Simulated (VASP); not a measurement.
Input of a VASP 6.6.1 run:

Contents of INCAR:

```
ALGO = Normal
EDIFF = 1E-6
ENCUT = 400
GGA = PS
GGA_COMPAT = F
ISIF = 2
ISMEAR = 0
LASPH = T
LCHARG = F
LREAL = F
LWAVE = F
NBANDS = 48
NELM = 120
PREC = Accurate
SIGMA = 0.05
```

KPOINTS

```
k-points
0
Gamma
  2 2 2
```

File POSCAR:

```
Si
1.0
    0.0000000000      5.4300000000      5.4300000000
    5.4300000000      0.0000000000      5.4300000000
    5.4300000000      5.4300000000      0.0000000000
Si
17
Direct
   -0.0078837017     -0.0087045120      0.0248542357
    0.1227839779      0.1218320442      0.1349701657
    0.0015864641      0.0006118785      0.5073851750
    0.1163325046      0.1153267956      0.6524711786
    0.0185358195      0.4931649171     -0.0053485267
    0.1227528545      0.6199629834      0.1349699816
    0.0015868324      0.4898765193      0.5073767035
    0.1662498158      0.6064621547      0.6202153775
    0.4940525783      0.0177174033     -0.0054129834
    0.6208017495      0.1218627072      0.1349662063
    0.4908754144      0.0005988029      0.5073818600
    0.6074941989      0.1653218232      0.6201498158
    0.4940616943      0.4931764273     -0.0054025783
    0.6519347145      0.6511533149      0.0453437385
    0.5247932781      0.5238862799      0.4269334254
    0.6075418969      0.6064720994      0.6201617864
    0.7889312155      0.7880328729      0.6345474217
```

Potentials or basis: VASP PAW PBE potentials, release 64 (Si).

Launch:

```bash
$ cat potpaw_PBE.64/Si/POTCAR > POTCAR
$ mpirun -np 1 vasp_std > vasp.out
```

Predict the pressure.

2.4 GPa.

Predict the band gap on the k mesh.

zero (bands 34 and 35 overlap by 0.09 eV).

What does it give for the largest force?

0.021 eV/Å.

Stress tensor (GPa, compression positive):
```
 2.42 -0.44  0.44
-0.44  2.43  0.44
 0.44  0.44  2.43
```

Caveat: the k points lie up to 0.50 Å⁻¹ apart; the PAW data sets were made with another functional, which shifts forces and pressure a little.

Time and hardware: the PBEsol single point behind this (17 atoms in its input) needed 1.9 min (wall time) on one MPI rank of Intel Xeon 8481C. The host was shared with other jobs, which can slow a run.
